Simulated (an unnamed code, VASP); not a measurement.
# One calculation of LaNbO, two programs

File INCAR:

```
  PREC = Accurate
  ENCUT = 600
  EDIFF = 1E-7
  ISMEAR = 0
  SIGMA = 0.1
  LREAL = False
  LASPH = True
  NELM = 80
  ALGO = Normal
  ISIF = 3
  LWAVE = False
  LCHARG = False
  GGA = PE
  IBRION = 2
  NSW = 90
  EDIFFG = -0.04
```

The input KPOINTS:

```
regular mesh
0
Gamma
  6 6 4
```

The input POSCAR:

```
LaNbO
1.0
    4.3097599000      0.0000000000      0.0000000000
   -2.1548799500      3.7323615500      0.0000000000
    0.0000000000      0.0000000000      6.9225539600
La Nb O
2 2 2
Direct
    0.0000000000      0.0000000000      0.7621793200
    0.0000000000      0.0000000000      0.2621793200
    0.6666666700      0.3333333300      0.9564505800
    0.3333333300      0.6666666700      0.4564505800
    0.3333333300      0.6666666700      0.0413700900
    0.6666666700      0.3333333300      0.5413700900
```

Input for the unnamed code:

```yaml
crystal:
  lattice:
    - [4.3097599, 0.0, 0.0]
    - [-2.15487995, 3.73236155, 0.0]
    - [0.0, 0.0, 6.92255396]
  atoms:
    - { symbol: La, position: [0.0, 0.0, 0.76217932] }
    - { symbol: La, position: [0.0, 0.0, 0.26217932] }
    - { symbol: Nb, position: [0.66666667, 0.33333333, 0.95645058] }
    - { symbol: Nb, position: [0.33333333, 0.66666667, 0.45645058] }
    - { symbol: O, position: [0.33333333, 0.66666667, 0.04137009] }
    - { symbol: O, position: [0.66666667, 0.33333333, 0.54137009] }
basis:
  ecutwfc: 420
kpoints:
  mp_grid: { grid: [6, 6, 4] }
hamiltonian:
  xc: pbe
scf:
  occupations: { method: gaussian, width: 0.1 }
  lower_state_search: "off"
output:
  forces: true
  stress: true
  eigenvalues: true
relax:
  adjacent_minimum: "off"
  f_tol: 0.04
  max_steps: 70
  cell: { stress_tol: 0.4 }
```

Change from the starting cell: species swapped into the NdAgSn type (P6_3mc, No. 186).

Alike in both runs: task relaxation of cell and atoms; functional PBE; k mesh 6 × 6 × 4; occupations gaussian, width 0.1 eV; no spin polarisation.

```csv
,VASP,unnamed code
version,VASP 6.6.1,unnamed code
potentials or method,"VASP PAW PBE potentials, release 64 (La, Nb_sv, O)","scalar-relativistic, plane waves, PAW"
plane-wave cutoff (eV),600,420
valence electrons in the cell,60,60
```

```tsv
	VASP	unnamed code	unnamed code less VASP
gap on the k mesh at the Fermi level, each at its own relaxed structure (eV)	none	none	-
relaxed volume (Å³/atom)	17.64	17.87	+0.235
relaxed length of the cell vector where the two differ most in proportion (Å)	10.711	11.498	+0.7872
```

A gap of «none» marks a metal or a gap that the smearing closes. One of these differences is far larger than is usual between the two programs; its cause wasn't traced.

Neither program's run includes spin-orbit coupling.

How long it took:

|  | unnamed code | VASP |
| --- | --- | --- |
| wall time | 10 min | not given |
| run on | 1 thread | 1 core |
| processor | AMD EPYC (Zen 3) | Intel Xeon Platinum 8259CL (Skylake/Cascade Lake) |
| launch command | `dft run input.yaml --threads 1 --pin off --max-ram 2560MiB --backend cpu --events-out ev --progress --plain --runs-dir out` | `mpirun -np 1 vasp_std > vasp.out` |

Each time is that of a single run on a host shared with other jobs, which can slow it. The unnamed code's time covers its whole relaxation, of 30 steps. The unnamed code was a development build. These times show the scale of the cost.
